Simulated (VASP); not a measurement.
**NaLiCl2: G0W0 quasiparticle levels with LDA**

Crystal: NaLiCl2.

```
Li Na Cl
1.0
     1.89160    1.09211    6.24764
    -1.89160    1.09211    6.24764
     0.00000   -2.18423    6.24764
Li Na Cl
1 1 2
Direct
  0.00000 0.00000 0.00000
  0.50000 0.50000 0.50000
  0.25669 0.25669 0.25669
  0.74331 0.74331 0.74331
```

```
Program                         : VASP 6.6.1
Task                            : G0W0 quasiparticle levels
Functional                      : LDA
Potentials or basis             : VASP PAW LDA potentials, release 64 (Li_GW, Na_sv_GW, Cl_GW)
Cutoff                          : 500 eV
k mesh                          : 4 × 4 × 4
Occupations                     : gaussian, width 0.01 eV
Spin                            : no spin polarisation
Dipole correction               : no
GW scheme                       : G0W0
GW iterations                   : 1
Cutoff of the response function : 140
Frequency points                : 48
Empty bands                     : 291
Further INCAR settings          : ALGO = EVGW0; EDIFF = 1e-08; NBANDS = 303
```

The quasiparticle gap is 8.13 eV, the least direct quasiparticle gap is 8.13 eV and the band gap of the starting levels on the mesh is 5.22 eV. The least direct gap of the starting levels on the mesh is 5.22 eV.

Run time: 62 min on 1 thread of Intel(R) Xeon(R) Platinum 8488C (Sapphire Rapids), on a shared host, peak memory 1.5 GiB.

Caveat: the k points lie up to 0.49 Å⁻¹ apart; bands, screening cutoff and mesh are small and nothing is extrapolated, so the quasiparticle values aren't converged.
